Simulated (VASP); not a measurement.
Runs of VASP 6.6.1 on ScGa2AsP2. The structure is that of space group P4/mmm (No. 123), or close to it. The cells are those of the table. The cell was generated, and may not be a known phase.

| task | cell | k mesh | cutoff (eV) | gap on the mesh (eV) | pressure (GPa) | relaxed volume (Å³/atom) |
| --- | --- | --- | --- | --- | --- | --- |
| relaxation of cell and atoms | relaxed from a = 4.061, b = 4.061, c = 8.287 Å, 6 atoms | 4 × 4 × 2 | 600 | none | 0.1 | (a) |
| single point | a = 4.927, b = 4.927, c = 5.364 Å, 6 atoms | 8 × 8 × 8 | 520 | none | 0.1 | - |
| relaxation of cell and atoms | relaxed from a = 5.074, b = 5.074, c = 5.050 Å, 6 atoms | 4 × 4 × 4 | 600 | none | -0.1 | 21.82 |
| single point | a = 5.074, b = 5.074, c = 5.050 Å, 6 atoms | 4 × 4 × 2 | 520 | none | 0.1 | - |
| single point | a = 4.990, b = 4.990, c = 5.230 Å, 6 atoms | 4 × 4 × 4 | 520 | none | 0.2 | - |
| single point | a = 4.061, b = 4.061, c = 8.287 Å, 6 atoms | 4 × 4 × 2 | 520 | none | 38.1 | - |

Alike in all rows: level PBE; potentials or basis VASP PAW PBE potentials, release 64 (Sc_sv, Ga_d, P, As); no spin polarisation; smearing gaussian 0.1 eV.

Task: Fill in the values left out.

Result: (a) 21.58.

Caveats: some runs use coarse meshes; semilocal functionals underestimate gaps, and a narrow one can read as zero (at least some runs); a cell axis changed by over 15 % at a fixed basis, so the end point is rough (at least some runs).

A k mesh can miss the band edges, and the runs leave out spin-orbit coupling on As, Ga.

A gap of «none» marks levels without a gap at the run's occupations.

Wall-clock times with 6 atoms in the input: PBE single point (4 runs), 27 s to 2.7 min each; PBE cell relaxation (2 runs), 2 to 13 min each. They ran on one MPI rank of Intel Xeon 6975P-C (Granite Rapids). Launch command: `mpirun -np 1 vasp_std > vasp.out`. This isn't a like-for-like benchmark. The hosts were shared with other jobs.
